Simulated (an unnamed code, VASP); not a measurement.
## One calculation of AlCd2O, two programs

File INCAR:

```
ALGO     = Normal         # electronic algorithm
EDIFF    = 1E-6           # SCF threshold, eV
EDIFFG   = -0.04          # ionic threshold
ENCUT    = 600            # plane-wave cutoff, eV
GGA      = PE             # functional
IBRION   = 2              # ionic algorithm
ISIF     = 3              # what is computed and relaxed
ISMEAR   = 0              # smearing method
LASPH    = T              # aspherical terms in the spheres
LCHARG   = F              # write CHGCAR
LREAL    = F              # projectors in reciprocal space
LWAVE    = F              # write WAVECAR
NELM     = 60             # most SCF steps
NSW      = 90             # ionic steps
PREC     = Accurate       # precision mode
SIGMA    = 0.1            # smearing width, eV
```

The input KPOINTS:

```
k-points
0
Gamma
  4 4 4
```

The input POSCAR:

```
AlCd2O
1.0
    2.3685575300     -3.4535621700      0.0000000000
    2.3685575300      3.4535621700      0.0000000000
    0.0000000000      0.0000000000      4.5777688500
Al Cd O
1 2 1
Direct
    0.5000000000      0.5000000000      0.0000000000
    0.6950567500      0.3049432500      0.5000000000
    0.3049432500      0.6950567500      0.5000000000
    0.0000000000      0.0000000000      0.0000000000
```

Input for the unnamed code:

```yaml
crystal:
  lattice:
    - [2.36855753, -3.45356217, 0.0]
    - [2.36855753, 3.45356217, 0.0]
    - [0.0, 0.0, 4.57776885]
  atoms:
    - { symbol: Al, position: [0.5, 0.5, 0.0] }
    - { symbol: Cd, position: [0.69505675, 0.30494325, 0.5] }
    - { symbol: Cd, position: [0.30494325, 0.69505675, 0.5] }
    - { symbol: O, position: [0.0, 0.0, 0.0] }
basis:
  ecutwfc: 420
kpoints:
  mp_grid: { grid: [4, 4, 4] }
hamiltonian:
  xc: pbe
scf:
  occupations: { method: gaussian, width: 0.1 }
  lower_state_search: "off"
output:
  forces: true
  stress: true
  eigenvalues: true
relax:
  adjacent_minimum: "off"
  f_tol: 0.04
  max_steps: 70
  cell: { stress_tol: 0.4 }
```

Alike in both runs: task relaxation of cell and atoms; functional PBE; k mesh 4 × 4 × 4; occupations gaussian, width 0.1 eV; no spin polarisation.

```csv
,VASP,unnamed code
version,VASP 6.6.1,unnamed code
potentials or method,"VASP PAW PBE potentials, release 64 (Al, Cd, O), cutoff 600 eV","scalar-relativistic, plane waves, PAW"
valence electrons in the cell,33,49
```

```csv
,VASP,unnamed code,unnamed code less VASP
"gap on the k mesh at the Fermi level, each at its own relaxed structure (eV)",none,none,-
relaxed volume (Å³/atom),22.83,24.24,+1.415
relaxed cell length with the largest relative difference (Å),5.281,5.520,+0.2390
```

A gap of «none» marks a metal or a gap that the smearing closes. One of these differences is far larger than is usual between the two programs; its cause wasn't traced. VASP's potentials hold 33 valence electrons a cell and the unnamed code's 49, so a difference there can come from the potentials and not from the codes.

The k mesh is coarse, so the values compare programs but aren't converged. Noted on VASP's run: the volume moved by over 15 %.

Time and hardware:

|  | unnamed code | VASP |
| --- | --- | --- |
| wall time | 151 s | not given |
| run on | 1 thread | 1 core |
| processor | Intel Xeon at 2.5 GHz (Skylake/Cascade Lake) | Intel Xeon 6975P-C (Granite Rapids) |
| launch command | `dft run input.yaml --threads 1 --pin off --max-ram 2560MiB --backend cpu --events-out ev --progress --plain --runs-dir out` | `mpirun -np 1 vasp_std > vasp.out` |

Each time is that of a single run on a shared host, so it is rough. The unnamed code's time covers its whole relaxation, of 24 steps. The unnamed code was a development build.
